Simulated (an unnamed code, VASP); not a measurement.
# Nb in VASP and in the unnamed code

```
CELL_PARAMETERS angstrom
0.00000 2.07912 2.07912
2.07912 0.00000 2.07912
2.07912 2.07912 0.00000
ATOMIC_POSITIONS crystal
Nb 0.00000 0.00000 0.00000
```

Alike in both runs: task relaxation of cell and atoms; functional LDA; k mesh 13 × 13 × 13; occupations fermi-dirac, width 0.1 eV; no spin polarisation.

|  | VASP | unnamed code |
| --- | --- | --- |
| version | VASP 6.6.1 | unnamed code |
| potentials or method | VASP PAW LDA potentials, release 64 (Nb_sv), cutoff 600 eV | plane waves (420 eV) with PAW, scalar-relativistic |
| valence electrons in the cell | 13 | 13 |

|  | VASP | unnamed code | unnamed code less VASP |
| --- | --- | --- | --- |
| relaxed volume (Å³/atom) | 17.76 | 17.77 | +0.007 |
| relaxed cell length with the largest relative difference (Å) | 2.929 | 2.929 | +0.0004 |

LDA's correlation is that of Perdew and Zunger in VASP and of Perdew and Wang (1992) in the unnamed code.

Cost of the runs:

|  | VASP | unnamed code |
| --- | --- | --- |
| wall time | not given | 2.1 s |
| run on | 1 core | 2 threads |
| processor | Intel Xeon 6975P-C | Arm Neoverse V2 |
| launch command | `mpirun -np 1 vasp_std > vasp.out` | not recorded |

Each run was timed once on a host shared with other jobs, which can slow it. The unnamed code's time covers its whole relaxation, of 5 steps. The unnamed code was a development build.
